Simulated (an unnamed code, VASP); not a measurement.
## Two plane-wave programs on In2Se3

```xyz
5
Lattice="3.9796 0.0000 0.0000 -1.9898 3.4464 0.0000 0.0000 0.0000 37.3000" Properties=species:S:1:pos:R:3 pbc="T T T"
Se    0.0000    2.2976    6.9619
Se    1.9898    1.1488   10.6966
Se    0.0000    2.2976   13.6501
In    1.9898    1.1488    8.2023
In    0.0000    0.0000   12.3391
```

Alike in both runs: functional LDA; k mesh 12 × 12 × 1; occupations gaussian, width 0.03 eV; no spin polarisation.

The unnamed code relaxed the structure, and its values are those at the end. VASP's run is a single point on that final structure, the one shown.

|  | VASP | unnamed code |
| --- | --- | --- |
| version | VASP 6.6.1 | unnamed code |
| potentials or method | VASP PAW LDA potentials, release 64 (Se, In_d) | scalar-relativistic, plane waves, PAW |
| plane-wave cutoff (eV) | 400 | 420 |
| valence electrons in the cell | 44 | 74 |

VASP gave:

* gap on the k mesh at the Fermi level (eV): 0.76
* least direct gap on the mesh (eV): 0.84
* rms of the force components (eV/Å): 0.009

What did the unnamed code give for the same quantities?

gap on the k mesh at the Fermi level (eV): 0.76; least direct gap on the mesh (eV): 0.84; rms of the force components (eV/Å): 0.001.

The unnamed code warns that its potentials were made for another functional, while VASP's fit it. LDA's correlation is that of Perdew and Zunger in VASP and of Perdew and Wang (1992) in the unnamed code. VASP's potentials hold 44 valence electrons a cell and the unnamed code's 74, so a difference there can come from the potentials and not from the codes. The unnamed code's warnings: slab cell height set, structure snapped to symmetry, xc potential rough in thin density.

How long it took:

|  | unnamed code | VASP |
| --- | --- | --- |
| wall time | 109 s | not given |
| run on | 2 threads | 1 core |
| processor | Intel Xeon 6975P-C (Granite Rapids) | Intel Xeon 8259CL |
| launch command | `dft run input.yaml --threads 2 --pin off --max-ram 5120MiB --backend cpu --events-out ev --progress --plain --runs-dir out` | `mpirun -np 1 vasp_std > vasp.out` |

Each time is that of a single run on a shared host, so it is rough. The unnamed code's time covers its whole relaxation, of 6 steps. The unnamed code was a development build.
